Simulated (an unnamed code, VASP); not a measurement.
AlGa3As4: VASP beside the unnamed code

```
Al Ga As
1.0
     3.71014    0.00000    0.00000
    -1.85507    3.21307    0.00000
     0.00000    0.00000   12.17303
Al Ga As
1 3 4
Direct
  0.00000 0.00000 0.99818
  0.66667 0.33333 0.25949
  0.66667 0.33333 0.73771
  0.00000 0.00000 0.49846
  0.66667 0.33333 0.08010
  0.66667 0.33333 0.55597
  0.00000 0.00000 0.31678
  0.00000 0.00000 0.79511
```

Alike in both runs: task relaxation of cell and atoms; functional r2SCAN; k mesh 6 × 6 × 2; occupations gaussian, width 0.1 eV; no spin polarisation.

|  | VASP | unnamed code |
| --- | --- | --- |
| version | VASP 6.6.1 | unnamed code |
| potentials or method | VASP PAW PBE potentials, release 64 (Al, Ga_d, As), cutoff 600 eV | scalar-relativistic, plane waves, PAW |
| valence electrons in the cell | 62 | 102 |

The unnamed code gave:

| Item | Value |
| --- | --- |
| gap on the k mesh at the Fermi level, each at its own relaxed structure (eV) | 1.09 |
| relaxed volume (Å³/atom) | 22.79 |
| relaxed length of the cell vector where the two differ most in proportion (Å) | 13.147 |

What did VASP give for the same quantities?

gap on the k mesh at the Fermi level, each at its own relaxed structure (eV): 1.07; relaxed volume (Å³/atom): 22.81; relaxed length of the cell vector where the two differ most in proportion (Å): 13.169.

VASP's potentials were made for PBE, not for r2SCAN. VASP's potentials hold 62 valence electrons a cell and the unnamed code's 102, so a difference there can come from the potentials and not from the codes.

Noted on VASP's run: the volume moved by over 15 %.

Time and hardware:

|  | VASP | unnamed code |
| --- | --- | --- |
| wall time | not given | 86 s |
| run on | 1 core | 2 threads |
| processor | Intel Xeon 6975P-C (Granite Rapids) | virtual AMD Turin (Zen 5) |
| launch command | `mpirun -np 1 vasp_std > vasp.out` | `dft run input.yaml --threads 2 --pin off --max-ram 5120MiB --backend cpu --events-out ev --progress --plain --runs-dir out` |

Each run was timed once on a shared host, so it is rough. The unnamed code's time covers its whole relaxation, of 6 steps. The unnamed code was a development build.
